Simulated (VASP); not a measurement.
# La2Cu2Se2O3 (I4/mmm) in VASP: a series of runs

La2Cu2Se2O3 is run at these levels: PBE, LDA; tasks: single point.

Everything below comes from runs of VASP 6.6.1. Logs are shortened: lines on timing, memory, paths and dates and some standing lists are left out, and cuts for length are marked.

**1. The cell of the first run**

It takes space group I4/mmm (No. 139, tetragonal). Conventional cell: a = 4.095 Å, b = 4.095 Å, c = 18.537 Å, α = 90.00°, β = 90.00°, γ = 90.00°. La (site symmetry 4mm) has 5 O at 2.39 to 3.40 Å and 4 Se at 3.33 Å within 3.5 Å. Within 2.9 Å of Cu (site symmetry mmm) lie 2 O at 2.05 Å and 4 Se at 2.70 Å and 4 Cu at 2.90 Å. Within 3.2 Å of O (site symmetry -4m2) lie 4 La at 2.39 Å and 4 O at 2.90 Å. O (site symmetry 4/mmm) has 4 Cu at 2.05 Å within 2.7 Å. Within 3.6 Å of Se (site symmetry 4mm) lie 4 Cu at 2.70 Å and 4 La at 3.33 Å and 8 O at 3.39 to 3.53 Å and 1 Se at 3.53 Å.

**2. Single point, PBE**

Input file INCAR:

```
PREC = Accurate
ENCUT = 520
EDIFF = 1E-7
ISMEAR = -1
SIGMA = 0.1
LREAL = F
LASPH = T
NELM = 60
ALGO = Normal
ISIF = 2
LWAVE = F
LCHARG = F
GGA = PE
NBANDS = 47
```

Input file KPOINTS:

```
Automatic mesh
0
Gamma
  5 5 5
```

Input file POSCAR:

```
La2Cu2Se2O3
1.0
    0.0000000000      4.0946830000      0.0000000000
    4.0946830000      0.0000000000      0.0000000000
    2.0473410000      2.0473410000     -9.2684830000
La Cu O Se
2 2 3 2
Direct
    0.6834400000      0.6834400000      0.6331200000
    0.3165600000      0.3165600000      0.3668800000
    0.0000000000      0.5000000000      0.0000000000
    0.5000000000      0.0000000000      0.0000000000
    0.2500000000      0.7500000000      0.5000000000
    0.7500000000      0.2500000000      0.5000000000
    0.5000000000      0.5000000000      0.0000000000
    0.0951600000      0.0951600000      0.8096800000
    0.9048400000      0.9048400000      0.1903200000
```

Potentials or basis: VASP PAW PBE potentials, release 64 (La, Cu, O, Se).

Launch:

```sh
> cat potpaw_PBE.64/La/POTCAR potpaw_PBE.64/Cu/POTCAR potpaw_PBE.64/O/POTCAR potpaw_PBE.64/Se/POTCAR > POTCAR
> mpirun -np 1 vasp_std > vasp.out
```

OUTCAR:

```text
PREC = Accurate
   ENCUT = 520
   EDIFF = 1E-7
   ISMEAR = -1
   LREAL = F
   LASPH = T
   NELM = 60
   ISIF = 2
   GGA = PE

 ion  position               nearest neighbor table
   1  0.683  0.683  0.633-   5 2.39   6 2.39   5 2.39   6 2.39
   2  0.317  0.317  0.367-   5 2.39   6 2.39   5 2.39   6 2.39
   3  0.000  0.500  0.000-   7 2.05   7 2.05   9 2.70   8 2.70   9 2.70   8 2.70
   4  0.500  0.000  0.000-   7 2.05   7 2.05   9 2.70   8 2.70   8 2.70   9 2.70
   5  0.250  0.750  0.500-   1 2.39   2 2.39   2 2.39   1 2.39
   6  0.750  0.250  0.500-   1 2.39   2 2.39   2 2.39   1 2.39
   7  0.500  0.500  0.000-   3 2.05   4 2.05   4 2.05   3 2.05
   8  0.095  0.095  0.810-   3 2.70   4 2.70   3 2.70   4 2.70
   9  0.905  0.905  0.190-   3 2.70   4 2.70   4 2.70   3 2.70

  LATTYP: Found a body centered tetragonal cell.
 ALAT       =     4.0946830000
 C/A-ratio  =     4.5270820720

  Lattice vectors:

 A1 = (  -2.0473410000,   2.0473420000,   9.2684830000)
 A2 = (   2.0473420000,  -2.0473410000,   9.2684830000)
 A3 = (   2.0473410000,   2.0473410000,  -9.2684830000)

Analysis of symmetry for initial positions (statically):
=====================================================================
 Subroutine PRICEL returns:
 Original cell was already a primitive cell.

 Routine SETGRP: Setting up the symmetry group for a
 body centered tetragonal supercell.

 Subroutine GETGRP returns: Found 16 space group operations
 (whereof 16 operations were pure point group operations)
 out of a pool of 16 trial point group operations.

The static configuration has the point symmetry D_4h.

Analysis of symmetry for dynamics (positions and initial velocities):
=====================================================================
 Subroutine PRICEL returns:
 Original cell was already a primitive cell.

 Routine SETGRP: Setting up the symmetry group for a
 body centered tetragonal supercell.

 Subroutine GETGRP returns: Found 16 space group operations
 (whereof 16 operations were pure point group operations)
 out of a pool of 16 trial point group operations.

The dynamic configuration has the point symmetry D_4h.

 Subroutine INISYM returns: Found 16 space group operations
 (whereof 16 operations are pure point group operations),
 and found     1 'primitive' translations

----------------------------------------------------------------------------------------

                                     Primitive cell

  volume of cell :     155.3994

  direct lattice vectors                    reciprocal lattice vectors
     0.000000000  4.094683000  0.000000000     0.000000000  0.244219150  0.053946248
     4.094683000  0.000000000  0.000000000     0.244219150  0.000000000  0.053946248
     2.047341000  2.047341000 -9.268483000     0.000000000  0.000000000 -0.107892521

  length of vectors
     4.094683000  4.094683000  9.710200176     0.250106359  0.250106359  0.107892521

  position of ions in fractional coordinates (direct lattice)
     0.683440000  0.683440000  0.633120000
     0.316560000  0.316560000  0.366880000
     0.000000000  0.500000000  0.000000000
     0.500000000  0.000000000  0.000000000
     0.250000000  0.750000000  0.500000000
     0.750000000  0.250000000  0.500000000
     0.500000000  0.500000000  0.000000000
     0.095160000  0.095160000  0.809680000
     0.904840000  0.904840000  0.190320000

  ion indices of the primitive-cell ions
   primitive index   ion index
                 1           1
                 2           2
                 3           3
                 4           4
                 5           5
                 6           6
                 7           7
                 8           8
                 9           9

----------------------------------------------------------------------------------------

 KPOINTS: Automatic mesh

Automatic generation of k-mesh.
 Grid dimensions read from file:
 generate k-points for:    5    5    5

 Generating k-lattice:

  Cartesian coordinates                     Fractional coordinates (reciprocal lattice)
     0.000000000  0.048843830  0.010789250     0.200000000  0.000000000  0.000000000
     0.048843830  0.000000000  0.010789250     0.000000000  0.200000000  0.000000000
     0.000000000  0.000000000 -0.021578504     0.000000000  0.000000000  0.200000000

  Length of vectors
     0.050021272  0.050021272  0.021578504

  Shift w.r.t. Gamma in fractional coordinates (k-lattice)
     0.000000000  0.000000000  0.000000000

 Subroutine IBZKPT returns following result:
 ===========================================

 Found     18 irreducible k-points:

 Following reciprocal coordinates:
            Coordinates               Weight
  0.000000  0.000000  0.000000      1.000000
  0.200000  0.000000 -0.000000      8.000000
  0.400000  0.000000 -0.000000      8.000000
  0.200000  0.200000 -0.000000      8.000000
  0.400000  0.200000 -0.000000     16.000000
 -0.400000  0.200000  0.000000     16.000000
[... 10 lines left out ...]
  0.000000  0.000000  0.400000      2.000000
 -0.200000  0.000000  0.400000      4.000000
   k-points           NKPTS =     18   k-points in BZ     NKDIM =     18   number of bands    NBANDS=     47
   number of dos      NEDOS =    301   number of ions     NIONS =      9
   total plane-waves  NPLWV =  64800
   dimension x,y,z NGX =    30 NGY =   30 NGZ =   72
   dimension x,y,z NGXF=    60 NGYF=   60 NGZF=  144
   ions per type =               2   2   3   2
   NGX,Y,Z   is equivalent  to a cutoff of  12.18, 12.18, 12.33 a.u.
   NGXF,Y,Z  is equivalent  to a cutoff of  24.36, 24.36, 24.65 a.u.
 SYSTEM =  unknown system
   PREC   = accura    normal or accurate (medium, high low for compatibility)
   ISTART =      0    job   : 0-new  1-cont  2-samecut
   ICHARG =      2    charge: 1-file 2-atom 10-const
   ISPIN  =      1    spin polarized calculation?
   LNONCOLLINEAR =      F non collinear calculations
   LSORBIT =      F    spin-orbit coupling
   LASPH  =      T    aspherical Exc in radial PAW
   ENCUT  =  520.0 eV  38.22 Ry    6.18 a.u.   7.61  7.61 18.05*2*pi/ulx,y,z
   NELM   =     60;   NELMIN=  2; NELMDL= -5     # of ELM steps
   EDIFF  = 0.1E-06   stopping-criterion for ELM
   LREAL  =      F    real-space projection
   EDIFFG = 0.1E-05   stopping-criterion for IOM
   NSW    =      0    number of steps for IOM
   IBRION =     -1    ionic relax: 0-MD 1-quasi-New 2-CG
   NFREE  =      0    steps in history (QN), initial steepest desc. (CG)
   ISIF   =      2    stress and relaxation
   ISYM   =      2    0-nonsym 1-usesym 2-fastsym
   POTIM  = 0.5000    time-step for ionic-motion
   TEBEG  =    0.0;   TEEND  =   0.0 temperature during run
   PSTRESS=    0.0 pullay stress
   NELECT =      74.0000    total number of electrons
   NUPDOWN=      -1.0000    fix difference up-down
   EMIN   =  10.00;   EMAX   =-10.00  energy-range for DOS
   EFERMI =   0.00;   METHOD = LEGACY
   ISMEAR =    -1;   SIGMA  =   0.10  broadening in eV -4-tet -1-fermi 0-gaus
   EFERMI_NEDOS =   21; number of points for ismear=-14 and -15
   IALGO  =     38    algorithm
   IMIX   =      4    mixing-type and parameters
     AMIX     =   0.40;   BMIX     =  1.00
     AMIX_MAG =   1.60;   BMIX_MAG =  1.00
  volume/ion in A,a.u.               =      17.27       116.52
  Fermi-wavevector in a.u.,A,eV,Ry     =   1.278407  2.415838 22.236319  1.634323
  Thomas-Fermi vector in A             =   2.410951
   LORBIT       =      0    0 simple, 1 ext, 2 COOP (PROOUT), +10 PAW based schemes
   GGA     = PE    functional components
   LHFCALC =     F    Hartree Fock is set to
   AEXX    =    0.0000 exact exchange contribution
   IVDW    =     0    specifies the selected vdW correction
   LEPSILON=     F    determine dielectric tensor
   LRPA    =     F    only Hartree local field effects (RPA)
 non-spin polarized calculation
  energy-cutoff  :      520.00
  volume of cell :      155.40
 maximum number of plane-waves:      4203
   NGX = 15   NGY = 15   NGZ = 35

 number of electron      74.0000008 magnetization

 Free energy of the ion-electron system (eV)
  ---------------------------------------------------
  ext. energy  EPLUGINS =         0.00000000
  ---------------------------------------------------
  free energy    TOTEN  =       -55.50657306 eV

  energy without entropy =      -55.30653901  energy(sigma->0) =      -55.40655604

 E-fermi :   6.1018     XC(G=0): -10.5601

 val. band max:        6.0861986521   @ k =  -0.2000   0.2000   0.0000
 cond. band min:       6.1094884892   @ k =   0.4000   0.4000   0.2000
 fundamental gap:      0.0232898371
 Fermi energy:         6.1018494663

 k-point     1 :       0.0000    0.0000    0.0000
  band No.  band energies     occupation
      1     -25.3708      2.00000
      2     -25.1785      2.00000
      3     -12.3556      2.00000
      4     -11.7082      2.00000
      5     -11.0448      2.00000
      6      -9.2211      2.00000
[... 39 lines left out ...]
     46       9.7122      0.00000
     47       9.7537      0.00000

 k-point     2 :       0.2000    0.0000   -0.0000
  band No.  band energies     occupation
      1     -25.3382      2.00000
      2     -25.1818      2.00000
      3     -12.4028      2.00000
      4     -11.6584      2.00000
      5     -11.5488      2.00000
      6      -9.1638      2.00000
[... 39 lines left out ...]
     46       9.6703      0.00000
     47       9.7403      0.00000

 k-point     3 :       0.4000    0.0000   -0.0000
  band No.  band energies     occupation
      1     -25.2662      2.00000
      2     -25.2060      2.00000
      3     -12.4400      2.00000
      4     -12.1898      2.00000
      5     -11.5658      2.00000
      6      -9.0381      2.00000
[... 739 lines left out ...]
     46       9.7154      0.00000
     47       9.7173      0.00000

 k-point    18 :      -0.2000    0.0000    0.4000
  band No.  band energies     occupation
      1     -25.3382      2.00000
      2     -25.1819      2.00000
      3     -12.3977      2.00000
      4     -11.6710      2.00000
      5     -11.5453      2.00000
      6      -9.1638      2.00000
[... 39 lines left out ...]
     46       9.6589      0.00000
     47       9.7123      0.00000

------------------------ aborting loop because EDIFF is reached ----------------------------------------

  FORCE on cell =-STRESS in cart. coord.  units (eV):
  Direction    XX          YY          ZZ          XY          YZ          ZX
  --------------------------------------------------------------------------------------
  -------------------------------------------------------------------------------------
  Total       -0.6129980     -0.6129980     -1.3516988     -0.0000000     -0.0000001     -0.0000001
  in kB       -6.3200486     -6.3200486    -13.9361005     -0.0000000     -0.0000008     -0.0000008
  external PRESSURE =      -8.8587326 kB  Pullay stress =       0.0000000 kB

 VOLUME and BASIS-vectors are now :
 -----------------------------------------------------------------------------
  energy-cutoff  :      520.00
  volume of cell :      155.40
      direct lattice vectors                 reciprocal lattice vectors
     0.000000000  4.094683000  0.000000000     0.000000000  0.244219150  0.053946248
     4.094683000  0.000000000  0.000000000     0.244219150  0.000000000  0.053946248
     2.047341000  2.047341000 -9.268483000     0.000000000  0.000000000 -0.107892521

 POSITION                                       TOTAL-FORCE (eV/Angst)
 -----------------------------------------------------------------------------------
      4.09468      4.09468     -5.86806        -0.000000     -0.000000     -0.067249
      2.04734      2.04734     -3.40042         0.000000      0.000000      0.067249
      2.04734      0.00000      0.00000         0.000000     -0.000000      0.000000
      0.00000      2.04734      0.00000         0.000000     -0.000000      0.000000
      4.09468      2.04734     -4.63424         0.000000      0.000000      0.000000
      2.04734      4.09468     -4.63424        -0.000000     -0.000000     -0.000000
      2.04734      2.04734      0.00000        -0.000000     -0.000000      0.000000
      2.04734      2.04734     -7.50451        -0.000000     -0.000000     -0.079136
      4.09468      4.09468     -1.76398         0.000000      0.000000      0.079136
 -----------------------------------------------------------------------------------
    total drift:                               -0.000000      0.000000     -0.000000

  FREE ENERGIE OF THE ION-ELECTRON SYSTEM (eV)
  ---------------------------------------------------
  free  energy   TOTEN  =       -55.5065730610 eV

  energy  without entropy=      -55.3065390144  energy(sigma->0) =      -55.40655604
```

Wall time 6.5 min (1 thread of Intel Xeon Platinum 8488C (Sapphire Rapids), shared host); peak memory 0.33 GiB.

What came out:

* Free energy: -55.5066 eV
* Pressure: -0.9 GPa
* Largest force: 0.079 eV/Å
* Band gap on the k mesh: zero (bands 37 and 38 overlap by 0.51 eV)

Forces in eV/Å, atoms in the order of the input:
```
La   0.000  0.000 -0.067
La   0.000  0.000  0.067
Cu   0.000  0.000  0.000
Cu   0.000  0.000  0.000
O    0.000  0.000  0.000
O    0.000  0.000  0.000
O    0.000  0.000  0.000
Se   0.000  0.000 -0.079
Se   0.000  0.000  0.079
```

Levels at points of the mesh, in eV from the Fermi level:
```tsv
k point	band 35	band 36	band 37	band 38	band 39	band 40
(0.00, 0.00, 0.00)	-0.93	-0.54	-0.09	-0.09	2.30	2.60
```

Caveat: spin-orbit coupling is left out, which moves the levels of the heavy elements; semilocal functionals often make such compounds metallic where correlation or magnetic order opens a gap, which also shifts bond lengths. With open d or f shells a metallic result of PBE can be an artefact of self-interaction; +U or a hybrid may open a gap.

(Part 1 of 2 ends here.)

The gap in the log of VASP goes by the Fermi energy; the results here count the filled bands.